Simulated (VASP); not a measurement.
# Pd4Pt (P-3m1) in VASP: a series of runs

Runs on Pd4Pt. Level: PBE. Tasks: single point.

Everything below comes from runs of VASP 6.6.1. Logs are shortened: lines on timing, memory, paths and dates and some standing lists are left out, and cuts for length are marked.

### Step 1. The cell of the first run

Symmetry: P-3m1, No. 164, trigonal system. Conventional cell: a = 4.306 Å, b = 4.306 Å, c = 5.407 Å, α = 90.00°, β = 90.00°, γ = 120.00°. Within 3.5 Å of Pd (site symmetry 3m) lie 3 Pt at 2.62 Å and 8 Pd at 2.65 to 3.00 Å. Within 3.5 Å of Pd (site symmetry 3m) lie 8 Pd at 2.65 to 2.94 Å and 3 Pt at 3.14 Å. Within 3.5 Å of Pt (site symmetry -3m) lie 12 Pd at 2.62 to 3.14 Å.

The cell was generated, and may not be a known phase.

### Step 2. Single point, PBE, collinear spin

INCAR

```
SYSTEM = Pd4Pt
PREC = Accurate ; ENCUT = 520
EDIFF = 1E-7 ; ISMEAR = 0
SIGMA = 0.1 ; LREAL = .False.
LASPH = .True. ; NELM = 150
ALGO = Normal ; ISIF = 2
LWAVE = .False. ; LCHARG = .True.
ISPIN = 2 ; MAGMOM = 1 1 1 1 0
LORBIT = 11 ; LMAXMIX = 4
GGA = PE ; LELF = .True.
LVHAR = .True. ; NBANDS = 37
```

KPOINTS

```
regular mesh
0
Gamma
  6 6 4
  0 0 0
```

POSCAR

```
Pd4Pt
1.0
    4.3060262849      0.0000000000      0.0000000000
   -2.1530131425      3.7291281521      0.0000000000
    0.0000000000      0.0000000000      5.4070556384
Pd Pt
4 1
Direct
    0.3333333333      0.6666666667      0.1544426856
    0.6666666667      0.3333333333      0.8455573144
    0.3333333333      0.6666666667      0.6444223461
    0.6666666667      0.3333333333      0.3555776539
    0.0000000000      0.0000000000      0.0000000000
```

Potentials or basis: VASP PAW PBE potentials, release 64 (Pd, Pt).

Run with:

```
cat potpaw_PBE.64/Pd/POTCAR potpaw_PBE.64/Pt/POTCAR > POTCAR
mpirun -np 1 vasp_std > vasp.out
```

OUTCAR:

```text
SYSTEM = Pd4Pt
   PREC = Accurate
   ENCUT = 520
   EDIFF = 1E-7
   ISMEAR = 0
   LREAL = .False.
   LASPH = .True.
   NELM = 150
   ISIF = 2
   ISPIN = 2
   LORBIT = 11
   GGA = PE

 ion  position               nearest neighbor table
   1  0.333  0.667  0.154-   5 2.62   5 2.62   5 2.62   3 2.65   4 2.71   4 2.71   4 2.71   3 2.76
                             2 3.00   2 3.00   2 3.00
   2  0.667  0.333  0.846-   5 2.62   5 2.62   5 2.62   4 2.65   3 2.71   3 2.71   3 2.71   4 2.76
                             1 3.00   1 3.00   1 3.00
   3  0.333  0.667  0.644-   1 2.65   2 2.71   2 2.71   2 2.71   1 2.76   4 2.94   4 2.94   4 2.94
                             5 3.14   5 3.14   5 3.14
   4  0.667  0.333  0.356-   2 2.65   1 2.71   1 2.71   1 2.71   2 2.76   3 2.94   3 2.94   3 2.94
                             5 3.14   5 3.14   5 3.14
   5  0.000  0.000  0.000-   1 2.62   2 2.62   2 2.62   1 2.62   2 2.62   1 2.62   3 3.14   4 3.14
                             4 3.14   3 3.14   3 3.14   4 3.14

  LATTYP: Found a hexagonal cell.
 ALAT       =     4.3060262849
 C/A-ratio  =     1.2556949913

  Lattice vectors:

 A1 = (   4.3060262849,   0.0000000000,   0.0000000000)
 A2 = (  -2.1530131425,   3.7291281521,   0.0000000000)
 A3 = (   0.0000000000,   0.0000000000,   5.4070556384)

Analysis of symmetry for initial positions (statically):
=====================================================================
 Subroutine PRICEL returns:
 Original cell was already a primitive cell.

 Routine SETGRP: Setting up the symmetry group for a
 hexagonal supercell.

 Subroutine GETGRP returns: Found 12 space group operations
 (whereof 12 operations were pure point group operations)
 out of a pool of 24 trial point group operations.

The static configuration has the point symmetry D_3d.

Analysis of symmetry for dynamics (positions and initial velocities):
=====================================================================
 Subroutine PRICEL returns:
 Original cell was already a primitive cell.

 Routine SETGRP: Setting up the symmetry group for a
 hexagonal supercell.

 Subroutine GETGRP returns: Found 12 space group operations
 (whereof 12 operations were pure point group operations)
 out of a pool of 24 trial point group operations.

The dynamic configuration has the point symmetry D_3d.

Analysis of structural, dynamic, and magnetic symmetry:
=====================================================================
 Subroutine PRICEL returns:
 Original cell was already a primitive cell.
[... 143 lines left out ...]
   LRPA    =     F    only Hartree local field effects (RPA)
 spin polarized calculation
 Gauss-broadening in eV      SIGMA  =   0.10
  energy-cutoff  :      520.00
  volume of cell :       86.83
 maximum number of plane-waves:      2361
   NGX = 17   NGY = 17   NGZ = 21

 number of electron      49.9999997 magnetization      -0.0005828

 number of electron      49.9999997 magnetization       0.0002666

 Free energy of the ion-electron system (eV)
  ---------------------------------------------------
  ext. energy  EPLUGINS =         0.00000000
  ---------------------------------------------------
  free energy    TOTEN  =       -25.52603652 eV

  energy without entropy =      -25.48716426  energy(sigma->0) =      -25.50660039

 E-fermi :   7.6609     XC(G=0): -12.1141

 val. band max:        7.6583241083   @ k =  -0.1667   0.5000   0.2500
 cond. band min:       7.6715952916   @ k =   0.5000   0.0000   0.2500
 fundamental gap:      0.0132711833
 Fermi energy:         7.6608818339

 spin component 1

 k-point     1 :       0.0000    0.0000    0.0000
  band No.  band energies     occupation
      1       0.6900      1.00000
      2       2.7318      1.00000
      3       2.7318      1.00000
      4       3.2264      1.00000
      5       3.6640      1.00000
      6       3.6640      1.00000
[... 949 lines left out ...]
     36      21.2252      0.00000
     37      21.3094      0.00000
 Fermi energy:         7.6608818339

 spin component 2

 k-point     1 :       0.0000    0.0000    0.0000
  band No.  band energies     occupation
      1       0.6900      1.00000
      2       2.7318      1.00000
      3       2.7318      1.00000
      4       3.2265      1.00000
      5       3.6640      1.00000
      6       3.6640      1.00000
[... 949 lines left out ...]
     36      21.2251      0.00000
     37      21.3094      0.00000

------------------------ aborting loop because EDIFF is reached ----------------------------------------

  FORCE on cell =-STRESS in cart. coord.  units (eV):
  Direction    XX          YY          ZZ          XY          YZ          ZX
  --------------------------------------------------------------------------------------
  -------------------------------------------------------------------------------------
  Total        0.0288800      0.0288800     -0.5072997     -0.0000000     -0.0000000      0.0000000
  in kB        0.5329204      0.5329204     -9.3611743     -0.0000000     -0.0000000      0.0000000
  external PRESSURE =      -2.7651112 kB  Pullay stress =       0.0000000 kB

 VOLUME and BASIS-vectors are now :
 -----------------------------------------------------------------------------
  energy-cutoff  :      520.00
  volume of cell :       86.83
      direct lattice vectors                 reciprocal lattice vectors
     4.306026285  0.000000000  0.000000000     0.232232674  0.134079597  0.000000000
    -2.153013142  3.729128152  0.000000000     0.000000000  0.268159194  0.000000000
     0.000000000  0.000000000  5.407055638     0.000000000  0.000000000  0.184943538

 POSITION                                       TOTAL-FORCE (eV/Angst)
 -----------------------------------------------------------------------------------
     -0.00000      2.48609      0.83508         0.000000     -0.000000     -0.027429
      2.15301      1.24304      4.57198         0.000000      0.000000      0.027429
     -0.00000      2.48609      3.48443        -0.000000     -0.000000     -0.078255
      2.15301      1.24304      1.92263         0.000000      0.000000      0.078255
      0.00000      0.00000      0.00000         0.000000      0.000000      0.000000
 -----------------------------------------------------------------------------------
    total drift:                               -0.000000      0.000000      0.000000

  FREE ENERGIE OF THE ION-ELECTRON SYSTEM (eV)
  ---------------------------------------------------
  free  energy   TOTEN  =       -25.5260365248 eV

  energy  without entropy=      -25.4871642591  energy(sigma->0) =      -25.50660039

 total charge

# of ion       s       p       d       tot
------------------------------------------
    1        0.517   0.492   8.458   9.467
    2        0.517   0.492   8.458   9.467
    3        0.429   0.330   8.489   9.248
    4        0.429   0.330   8.489   9.248
    5        0.674   0.465   8.034   9.173
--------------------------------------------------
tot          2.566   2.108  41.928  46.603

 magnetization (x)

# of ion       s       p       d       tot
------------------------------------------
    1        0.000   0.000   0.000   0.000
    2        0.000   0.000   0.000   0.000
    3       -0.000  -0.000   0.000   0.000
    4       -0.000  -0.000   0.000   0.000
    5        0.000   0.000   0.000   0.000
--------------------------------------------------
tot          0.000   0.000   0.000   0.000
```

stdout:

```text
POSCAR found type information on POSCAR PdPt
 POSCAR found :  2 types and       5 ions
 scaLAPACK will be used
 LDA part: xc-table for (Slater+PW92), standard interpolation
 POSCAR, INCAR and KPOINTS ok, starting setup
 FFT: planning ... GRIDC
 FFT: planning ... GRID_SOFT
 FFT: planning ... GRID
 WAVECAR not read
 entering main loop
```

Wall time 71 s (1 thread of Intel Xeon 6975P-C (Granite Rapids), shared host); peak memory 0.29 GiB.

Results:

```
Free energy                                           : -25.5260 eV
Pressure                                              : -0.3 GPa
Largest force                                         : 0.078 eV/Å
Band gap on the k mesh                                : zero (filled and empty bands overlap)
Net moment                                            : 0.00 μB per cell
Valence electrons inside the program's atomic spheres : Pd 9.47, 9.25 (each value once); Pt 9.17
```

Forces on the atoms (eV/Å):
```
Pd   0.000  0.000 -0.027
Pd   0.000  0.000  0.027
Pd   0.000  0.000 -0.078
Pd   0.000  0.000  0.078
Pt   0.000  0.000  0.000
```

Stress tensor (GPa, compression positive):
```
 0.05  0.00  0.00
 0.00  0.05  0.00
 0.00  0.00 -0.94
```

Caveat: spin-orbit coupling is left out, which moves the levels of the heavy elements.

### Step 3. Single point, PBE

This run uses another cell than the first one, of 15.68 Å³/atom.

INCAR

```
SYSTEM = Pd4Pt
PREC     = Accurate       ! precision mode
ENCUT    = 520            ! plane-wave cutoff, eV
EDIFF    = 1E-6           ! SCF threshold, eV
ISMEAR   = 0              ! smearing method
SIGMA    = 0.1            ! smearing width, eV
LREAL    = .False.        ! projectors in reciprocal space
LASPH    = .True.         ! aspherical terms in the spheres
NELM     = 80             ! most SCF steps
ALGO     = Fast           ! electronic algorithm
ISIF     = 2              ! what is computed and relaxed
LWAVE    = .False.        ! write WAVECAR
LCHARG   = .False.        ! write CHGCAR
GGA      = PE             ! functional
NBANDS   = 33             ! bands
```

KPOINTS

```
Automatic mesh
0
Gamma
  12 12 4
  0 0 0
```

POSCAR

```
Pd4Pt
1.0
    2.7564409511      0.0000000000      0.0000000000
   -1.3782204756      2.3871478877      0.0000000000
    0.0000000000      0.0000000000     11.9147227916
Pd Pt
4 1
Direct
    0.0000000000      0.0000000000      0.1088594542
    0.0000000000      0.0000000000      0.8911405458
    0.3333333333      0.6666666667      0.6966327946
    0.6666666667      0.3333333333      0.3033672054
    0.0000000000      0.0000000000      0.5000000000
```

Potentials or basis: VASP PAW PBE potentials, release 64 (Pd, Pt).

Run with:

```
cat potpaw_PBE.64/Pd/POTCAR potpaw_PBE.64/Pt/POTCAR > POTCAR
mpirun -np 1 vasp_std > vasp.out
```

It took 4.2 min on 1 thread of AMD EPYC 7R43 (Zen 3), shared host; peak memory 0.28 GiB.

It converged, with:

```
Free energy            : -26.7183 eV
Pressure               : -0.3 GPa
Largest force          : 0.007 eV/Å
Band gap on the k mesh : zero (bands 25 and 26 overlap by 1.23 eV)
```

Forces on the atoms (eV/Å):
```
Pd   0.000  0.000  0.000
Pd   0.000  0.000  0.000
Pd   0.000  0.000 -0.007
Pd   0.000  0.000  0.007
Pt   0.000  0.000  0.000
```

Levels at points of the mesh, in eV from the Fermi level:
```
           k point  band 23  band 24  band 25  band 26  band 27  band 28
(0.00, 0.00, 0.00)    -0.82    -0.75    -0.72    -0.72    -0.48    -0.48
(0.50, 0.00, 0.00)     0.16     0.21     0.51     1.66     1.89     3.27
(0.00, 0.00, 0.50)    -1.09    -0.94    -0.94    -0.29    -0.29    -0.23
(0.50, 0.00, 0.50)     0.21     0.25     0.51     1.55     2.20     2.92
```

Caveat: spin-orbit coupling is left out, which moves the levels of the heavy elements.

### Step 4. Single point, PBE

This run uses another cell than the first one, of 15.68 Å³/atom.

INCAR

```
PREC = Accurate ; ENCUT = 520
EDIFF = 1E-7 ; ISMEAR = 0
SIGMA = 0.1 ; LREAL = False
LASPH = True ; NELM = 100
ALGO = Fast ; ISIF = 2
LWAVE = False ; LCHARG = True
GGA = PE ; LELF = True
LVHAR = True ; NBANDS = 33
```

KPOINTS

```
regular mesh
0
Gamma
  12 12 4
```

POSCAR

```
Pd4Pt
1.0
    2.7563554984      0.0000000000      0.0000000000
   -1.3781777492      2.3870738835      0.0000000000
    0.0000000000      0.0000000000     11.9156193666
Pd Pt
4 1
Direct
    0.0000000000      0.0000000000      0.1088920163
    0.0000000000      0.0000000000      0.8911079837
    0.3333333333      0.6666666667      0.6965741131
    0.6666666667      0.3333333333      0.3034258869
    0.0000000000      0.0000000000      0.5000000000
```

Potentials or basis: VASP PAW PBE potentials, release 64 (Pd, Pt).

Run with:

```
cat potpaw_PBE.64/Pd/POTCAR potpaw_PBE.64/Pt/POTCAR > POTCAR
mpirun -np 1 vasp_std > vasp.out
```

OUTCAR:

```text
PREC = Accurate
   ENCUT = 520
   EDIFF = 1E-7
   ISMEAR = 0
   LREAL = False
   LASPH = True
   NELM = 100
   ISIF = 2
   GGA = PE

 ion  position               nearest neighbor table
   1  0.000  0.000  0.109-   2 2.60   4 2.81   4 2.81   4 2.81
   2  0.000  0.000  0.891-   1 2.60   3 2.81   3 2.81   3 2.81
   3  0.333  0.667  0.697-   2 2.81   2 2.81   2 2.81   5 2.83   5 2.83   5 2.83
   4  0.667  0.333  0.303-   1 2.81   1 2.81   1 2.81   5 2.83   5 2.83   5 2.83
   5  0.000  0.000  0.500-   3 2.83   4 2.83   4 2.83   3 2.83   4 2.83   3 2.83

  LATTYP: Found a hexagonal cell.
 ALAT       =     2.7563554984
 C/A-ratio  =     4.3229617419

  Lattice vectors:

 A1 = (   2.7563554984,   0.0000000000,   0.0000000000)
 A2 = (  -1.3781777492,   2.3870738835,   0.0000000000)
 A3 = (   0.0000000000,   0.0000000000,  11.9156193666)

Analysis of symmetry for initial positions (statically):
=====================================================================
 Subroutine PRICEL returns:
 Original cell was already a primitive cell.

 Routine SETGRP: Setting up the symmetry group for a
 hexagonal supercell.

 Subroutine GETGRP returns: Found 12 space group operations
 (whereof 12 operations were pure point group operations)
 out of a pool of 24 trial point group operations.

The static configuration has the point symmetry D_3d.

Analysis of symmetry for dynamics (positions and initial velocities):
=====================================================================
 Subroutine PRICEL returns:
 Original cell was already a primitive cell.

 Routine SETGRP: Setting up the symmetry group for a
 hexagonal supercell.

 Subroutine GETGRP returns: Found 12 space group operations
 (whereof 12 operations were pure point group operations)
[... 125 lines left out ...]
   IALGO  =     68    algorithm
   IMIX   =      4    mixing-type and parameters
     AMIX     =   0.40;   BMIX     =  1.00
     AMIX_MAG =   1.60;   BMIX_MAG =  1.00
  volume/ion in A,a.u.               =      15.68       105.81
  Fermi-wavevector in a.u.,A,eV,Ry     =   1.409156  2.662918 27.017351  1.985719
  Thomas-Fermi vector in A             =   2.531240
   LORBIT       =      0    0 simple, 1 ext, 2 COOP (PROOUT), +10 PAW based schemes
   GGA     = PE    functional components
   LHFCALC =     F    Hartree Fock is set to
   AEXX    =    0.0000 exact exchange contribution
   IVDW    =     0    specifies the selected vdW correction
   LEPSILON=     F    determine dielectric tensor
   LRPA    =     F    only Hartree local field effects (RPA)
 non-spin polarized calculation
 RMM-DIIS sequential band-by-band and
 Gauss-broadening in eV      SIGMA  =   0.10
  energy-cutoff  :      520.00
  volume of cell :       78.40
 maximum number of plane-waves:      2134
   NGX = 11   NGY = 11   NGZ = 45

 number of electron      50.0000003 magnetization

 Free energy of the ion-electron system (eV)
  ---------------------------------------------------
  ext. energy  EPLUGINS =         0.00000000
  ---------------------------------------------------
  free energy    TOTEN  =       -26.71834425 eV

  energy without entropy =      -26.66910946  energy(sigma->0) =      -26.69372685

 E-fermi :   9.1797     XC(G=0): -12.8769

 val. band max:        9.1792746895   @ k =   0.2500   0.1667   0.0000
 cond. band min:       9.1799985100   @ k =   0.3333   0.2500   0.0000
 fundamental gap:      0.0007238205
 Fermi energy:         9.1797367849

 k-point     1 :       0.0000    0.0000    0.0000
  band No.  band energies     occupation
      1       0.8775      2.00000
      2       2.9282      2.00000
      3       3.3163      2.00000
      4       3.7791      2.00000
      5       4.4023      2.00000
      6       5.3506      2.00000
[... 853 lines left out ...]
     32      18.8390      0.00000
     33      22.3184      0.00000

 [... further k-points ...]

------------------------ aborting loop because EDIFF is reached ----------------------------------------

  FORCE on cell =-STRESS in cart. coord.  units (eV):
  Direction    XX          YY          ZZ          XY          YZ          ZX
  --------------------------------------------------------------------------------------
  -------------------------------------------------------------------------------------
  Total       -0.1492350     -0.1492350     -0.1810903      0.0000000      0.0000000      0.0000000
  in kB       -3.0497456     -3.0497456     -3.7007356      0.0000000      0.0000000      0.0000000
  external PRESSURE =      -3.2667423 kB  Pullay stress =       0.0000000 kB

 VOLUME and BASIS-vectors are now :
 -----------------------------------------------------------------------------
  energy-cutoff  :      520.00
  volume of cell :       78.40
      direct lattice vectors                 reciprocal lattice vectors
     2.756355498  0.000000000  0.000000000     0.362797905  0.209461468  0.000000000
    -1.378177749  2.387073883  0.000000000     0.000000000  0.418922936  0.000000000
     0.000000000  0.000000000 11.915619367     0.000000000  0.000000000  0.083923460

 POSITION                                       TOTAL-FORCE (eV/Angst)
 -----------------------------------------------------------------------------------
      0.00000      0.00000      1.29752        -0.000000      0.000000     -0.002784
      0.00000      0.00000     10.61810         0.000000      0.000000      0.002784
     -0.00000      1.59138      8.30011         0.000000      0.000000     -0.002927
      1.37818      0.79569      3.61551         0.000000      0.000000      0.002927
      0.00000      0.00000      5.95781        -0.000000      0.000000      0.000000
 -----------------------------------------------------------------------------------
    total drift:                               -0.000000     -0.000000      0.000000

  FREE ENERGIE OF THE ION-ELECTRON SYSTEM (eV)
  ---------------------------------------------------
  free  energy   TOTEN  =       -26.7183442457 eV

  energy  without entropy=      -26.6691094582  energy(sigma->0) =      -26.69372685
```

stdout:

```text
POSCAR found type information on POSCAR PdPt
 POSCAR found :  2 types and       5 ions
 scaLAPACK will be used
 LDA part: xc-table for (Slater+PW92), standard interpolation
 POSCAR, INCAR and KPOINTS ok, starting setup
 FFT: planning ... GRIDC
 FFT: planning ... GRID_SOFT
 FFT: planning ... GRID
 WAVECAR not read
 entering main loop
```

Wall time 3.4 min (1 thread of AMD EPYC 7R43 (Zen 3), shared host); peak memory 0.25 GiB.

What came out:

```yaml
Free_energy: -26.7183 eV
Pressure: -0.3 GPa
Band_gap_on_the_k_mesh: zero (bands 25 and 26 overlap by 1.23 eV)
```

Forces on the atoms (eV/Å):
```
Pd   0.000  0.000 -0.003
Pd   0.000  0.000  0.003
Pd   0.000  0.000 -0.003
Pd   0.000  0.000  0.003
Pt   0.000  0.000  0.000
```

Caveat: spin-orbit coupling is left out, which moves the levels of the heavy elements.

### Step 5. The runs side by side

| spin | cell | k mesh | gap on the mesh (eV) | pressure (GPa) | largest force (eV/Å) |
| --- | --- | --- | --- | --- | --- |
| collinear | a = 4.306, b = 4.306, c = 5.407 Å, angles 90.0, 90.0, 120.0°, 5 atoms, atomic positions A | 6 × 6 × 4 | none | -0.3 | 0.08 |
| off | a = 2.756, b = 2.756, c = 11.915 Å, angles 90.0, 90.0, 120.0°, 5 atoms, atomic positions B | 12 × 12 × 4 | none | -0.3 | 0.01 |
| off | a = 2.756, b = 2.756, c = 11.916 Å, angles 90.0, 90.0, 120.0°, 5 atoms, atomic positions B | 12 × 12 × 4 | none | -0.3 | - |

Alike in all rows: task single point; level PBE; potentials or basis VASP PAW PBE potentials, release 64 (Pd, Pt); cutoff (eV) 520; smearing gaussian 0.1 eV.

Caveats: spin-orbit coupling is left out, which moves the levels of the heavy elements.

Absolute energies hang on the potentials; compare differences alone.
